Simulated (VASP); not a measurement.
# Na (P6_3/mmc) in VASP: further runs

The runs below take Na through single point, with PBE.

All numbers are computed with VASP 6.6.1; they aren't measurements. Logs are shortened: lines on timing, memory, paths and dates and some standing lists are left out, and cuts for length are marked.

## (1) The cell of the first run

It takes space group P6_3/mmc (No. 194, hexagonal). The conventional cell has a = 3.968 Å, b = 3.968 Å, c = 12.936 Å, α = 90.00°, β = 90.00°, γ = 120.00°. Within 5.2 Å of Na (site symmetry -3m) lie 12 Na at 3.96 to 3.97 Å. Na (site symmetry -6m2) has 12 Na at 3.96 to 3.97 Å within 5.2 Å.

This isn't the form of Na at room conditions, which is bcc.

## (2) Single point, PBE (equal strain along all axes, cell held: +6.0 %)

File INCAR:

```
PREC     = Accurate       # precision mode
ENCUT    = 520            # plane-wave cutoff, eV
EDIFF    = 1E-6           # SCF threshold, eV
ISMEAR   = 0              # smearing method
SIGMA    = 0.1            # smearing width, eV
LREAL    = False          # projectors in reciprocal space
LASPH    = True           # aspherical terms in the spheres
NELM     = 100            # most SCF steps
ALGO     = Normal         # electronic algorithm
ISIF     = 2              # what is computed and relaxed
LWAVE    = False          # write WAVECAR
LCHARG   = False          # write CHGCAR
GGA      = PE             # functional
NBANDS   = 22             # bands
```

File KPOINTS:

```
regular mesh
0
Gamma
  18 18 6
```

File POSCAR:

```
Na
1.0
    3.9683030496      0.0000000000      0.0000000000
   -1.9841515248      3.4366512509      0.0000000000
    0.0000000000      0.0000000000     12.9360745040
Na
4
Direct
    0.0000000000      0.0000000000      0.0000000000
    0.3333333333      0.6666666667      0.2500000000
    0.0000000000      0.0000000000      0.5000000000
    0.6666666667      0.3333333333      0.7500000000
```

Potentials or basis: VASP PAW PBE potentials, release 64 (Na_pv).

Run with:

```bash
> cat potpaw_PBE.64/Na_pv/POTCAR > POTCAR
> mpirun -np 1 vasp_std > vasp.out
```

OUTCAR:

```text
PREC = Accurate
   ENCUT = 520
   EDIFF = 1E-6
   ISMEAR = 0
   LREAL = False
   LASPH = True
   NELM = 100
   ISIF = 2
   GGA = PE

 ion  position               nearest neighbor table
   1  0.000  0.000  0.000-
   2  0.333  0.667  0.250-
   3  0.000  0.000  0.500-
   4  0.667  0.333  0.750-

  LATTYP: Found a hexagonal cell.
 ALAT       =     3.9683030496
 C/A-ratio  =     3.2598504556

  Lattice vectors:

 A1 = (   3.9683030496,   0.0000000000,   0.0000000000)
 A2 = (  -1.9841515248,   3.4366512509,   0.0000000000)
 A3 = (   0.0000000000,   0.0000000000,  12.9360745040)

Analysis of symmetry for initial positions (statically):
=====================================================================
 Subroutine PRICEL returns:
 Original cell was already a primitive cell.

 Routine SETGRP: Setting up the symmetry group for a
 hexagonal supercell.

 Subroutine GETGRP returns: Found 24 space group operations
 (whereof 12 operations were pure point group operations)
 out of a pool of 24 trial point group operations.

The static configuration has the point symmetry D_3d.
 The point group associated with its full space group is D_6h.

Analysis of symmetry for dynamics (positions and initial velocities):
=====================================================================
 Subroutine PRICEL returns:
 Original cell was already a primitive cell.

 Routine SETGRP: Setting up the symmetry group for a
 hexagonal supercell.

 Subroutine GETGRP returns: Found 24 space group operations
 (whereof 12 operations were pure point group operations)
 out of a pool of 24 trial point group operations.

The dynamic configuration has the point symmetry D_3d.
 The point group associated with its full space group is D_6h.

 Subroutine INISYM returns: Found 24 space group operations
 (whereof 12 operations are pure point group operations),
 and found     1 'primitive' translations

----------------------------------------------------------------------------------------

                                     Primitive cell

  volume of cell :     176.4180

  direct lattice vectors                    reciprocal lattice vectors
[... 78 lines left out ...]
   ions per type =               4
   NGX,Y,Z   is equivalent  to a cutoff of  12.57, 12.57, 12.34 a.u.
   NGXF,Y,Z  is equivalent  to a cutoff of  25.14, 25.14, 24.67 a.u.
 SYSTEM =  unknown system
   PREC   = accura    normal or accurate (medium, high low for compatibility)
   ISTART =      0    job   : 0-new  1-cont  2-samecut
   ICHARG =      2    charge: 1-file 2-atom 10-const
   ISPIN  =      1    spin polarized calculation?
   LNONCOLLINEAR =      F non collinear calculations
   LSORBIT =      F    spin-orbit coupling
   LASPH  =      T    aspherical Exc in radial PAW
   ENCUT  =  520.0 eV  38.22 Ry    6.18 a.u.   7.38  7.38 24.05*2*pi/ulx,y,z
   NELM   =    100;   NELMIN=  2; NELMDL= -5     # of ELM steps
   EDIFF  = 0.1E-05   stopping-criterion for ELM
   LREAL  =      F    real-space projection
[... 7 lines left out ...]
   TEBEG  =    0.0;   TEEND  =   0.0 temperature during run
   PSTRESS=    0.0 pullay stress
   NELECT =      28.0000    total number of electrons
   NUPDOWN=      -1.0000    fix difference up-down
   EMIN   =  10.00;   EMAX   =-10.00  energy-range for DOS
   EFERMI =   0.00;   METHOD = LEGACY
   ISMEAR =     0;   SIGMA  =   0.10  broadening in eV -4-tet -1-fermi 0-gaus
   EFERMI_NEDOS =   21; number of points for ismear=-14 and -15
   IALGO  =     38    algorithm
   IMIX   =      4    mixing-type and parameters
     AMIX     =   0.40;   BMIX     =  1.00
     AMIX_MAG =   1.60;   BMIX_MAG =  1.00
  volume/ion in A,a.u.               =      44.10       297.63
  Fermi-wavevector in a.u.,A,eV,Ry     =   0.886366  1.674989 10.689352  0.785645
  Thomas-Fermi vector in A             =   2.007523
   LORBIT       =      0    0 simple, 1 ext, 2 COOP (PROOUT), +10 PAW based schemes
   GGA     = PE    functional components
   LHFCALC =     F    Hartree Fock is set to
   AEXX    =    0.0000 exact exchange contribution
   IVDW    =     0    specifies the selected vdW correction
   LEPSILON=     F    determine dielectric tensor
   LRPA    =     F    only Hartree local field effects (RPA)
 non-spin polarized calculation
 Gauss-broadening in eV      SIGMA  =   0.10
  energy-cutoff  :      520.00
  volume of cell :      176.42
 maximum number of plane-waves:      4802
 NGX is ok and might be reduce to    30

 number of electron      28.0000026 magnetization

 Free energy of the ion-electron system (eV)
  ---------------------------------------------------
  ext. energy  EPLUGINS =         0.00000000
  ---------------------------------------------------
  free energy    TOTEN  =        -5.15460738 eV

  energy without entropy =       -5.14514563  energy(sigma->0) =       -5.14987650

 E-fermi :  -0.1174     XC(G=0):  -6.0671

 val. band max:       -0.1286640272   @ k =   0.4444  -0.0000   0.3333
 cond. band min:      -0.1014328540   @ k =   0.3333   0.1111   0.0000
 fundamental gap:      0.0272311732
 Fermi energy:        -0.1173852345

 k-point     1 :       0.0000    0.0000    0.0000
  band No.  band energies     occupation
      1     -25.1925      2.00000
      2     -25.1837      2.00000
      3     -25.1830      2.00000
      4     -25.1769      2.00000
      5     -25.1769      2.00000
      6     -25.1758      2.00000
[... 589 lines left out ...]
     21       4.2301      0.00000
     22       4.2360      0.00000

 [... further k-points ...]

------------------------ aborting loop because EDIFF is reached ----------------------------------------

  FORCE on cell =-STRESS in cart. coord.  units (eV):
  Direction    XX          YY          ZZ          XY          YZ          ZX
  --------------------------------------------------------------------------------------
  -------------------------------------------------------------------------------------
  Total       -1.0954664     -1.0954664     -1.0580086     -0.0000000      0.0000000      0.0000000
  in kB       -9.9487119     -9.9487119     -9.6085305     -0.0000000      0.0000000      0.0000000
  external PRESSURE =      -9.8353181 kB  Pullay stress =       0.0000000 kB

 VOLUME and BASIS-vectors are now :
 -----------------------------------------------------------------------------
  energy-cutoff  :      520.00
  volume of cell :      176.42
      direct lattice vectors                 reciprocal lattice vectors
     3.968303050  0.000000000  0.000000000     0.251996883  0.145490468  0.000000000
    -1.984151525  3.436651251  0.000000000     0.000000000  0.290980937  0.000000000
     0.000000000  0.000000000 12.936074504     0.000000000  0.000000000  0.077303204

 POSITION                                       TOTAL-FORCE (eV/Angst)
 -----------------------------------------------------------------------------------
      0.00000      0.00000      0.00000        -0.000000     -0.000000     -0.000000
     -0.00000      2.29110      3.23402        -0.000000      0.000000     -0.000000
      0.00000      0.00000      6.46804         0.000000     -0.000000     -0.000000
      1.98415      1.14555      9.70206         0.000000     -0.000000      0.000000
 -----------------------------------------------------------------------------------
    total drift:                                0.000000      0.000000      0.000000

  FREE ENERGIE OF THE ION-ELECTRON SYSTEM (eV)
  ---------------------------------------------------
  free  energy   TOTEN  =        -5.1546073778 eV

  energy  without entropy=       -5.1451456273  energy(sigma->0) =       -5.14987650
```

It took 7.6 min on 1 thread of Intel Xeon Platinum 8259CL at 2.50GHz (Skylake/Cascade Lake), shared host; peak memory 0.53 GiB.

Results:

- Free energy: -5.1546 eV
- Pressure: -1.0 GPa
- Band gap on the k mesh: zero (bands 14 and 15 overlap by 3.43 eV)

Caveat: the cell differs from its parent crystal (equal strain along all axes, cell held: +6.0 %).

## (3) Single point, PBE (equal strain along all axes, cell held: -2.0 %)

File INCAR:

```
SYSTEM = Na
ALGO = Normal
EDIFF = 1E-6
ENCUT = 520
GGA = PE
ISIF = 2
ISMEAR = 0
LASPH = .True.
LCHARG = .False.
LREAL = .False.
LWAVE = .False.
NBANDS = 22
NELM = 100
PREC = Accurate
SIGMA = 0.1
```

File KPOINTS:

```
k-points
0
Gamma
  18 18 6
  0 0 0
```

File POSCAR:

```
Na
1.0
    3.6688084798      0.0000000000      0.0000000000
   -1.8344042399      3.1772813451      0.0000000000
    0.0000000000      0.0000000000     11.9597669942
Na
4
Direct
    0.0000000000      0.0000000000      0.0000000000
    0.3333333333      0.6666666667      0.2500000000
    0.0000000000      0.0000000000      0.5000000000
    0.6666666667      0.3333333333      0.7500000000
```

Potentials or basis: VASP PAW PBE potentials, release 64 (Na_pv).

Run with:

```bash
> cat potpaw_PBE.64/Na_pv/POTCAR > POTCAR
> mpirun -np 1 vasp_std > vasp.out
```

It took 4.7 min on 1 thread of Intel Xeon Platinum 8259CL at 2.50GHz (Skylake/Cascade Lake), shared host; peak memory 0.45 GiB.

It converged, with:

```
Free energy            : -5.2388 eV
Pressure               : 0.5 GPa
Band gap on the k mesh : zero (bands 14 and 15 overlap by 3.86 eV)
```

Levels at points of the mesh, in eV from the Fermi level:
```
           k point  band 12  band 13  band 14  band 15  band 16  band 17
(0.00, 0.00, 0.00)   -24.87    -3.43    -2.35    -2.35     0.55     1.02
(0.50, 0.00, 0.00)   -24.87     0.25     0.32     1.08     1.17     1.50
(0.00, 0.00, 0.50)   -24.87    -3.15    -3.15    -1.03    -1.03     3.06
(0.50, 0.00, 0.50)   -24.87     0.45     0.45     0.64     0.64     2.49
```

Caveat: the cell differs from its parent crystal (equal strain along all axes, cell held: -2.0 %).

The gap in the log of VASP goes by the Fermi energy; the results here count the filled bands.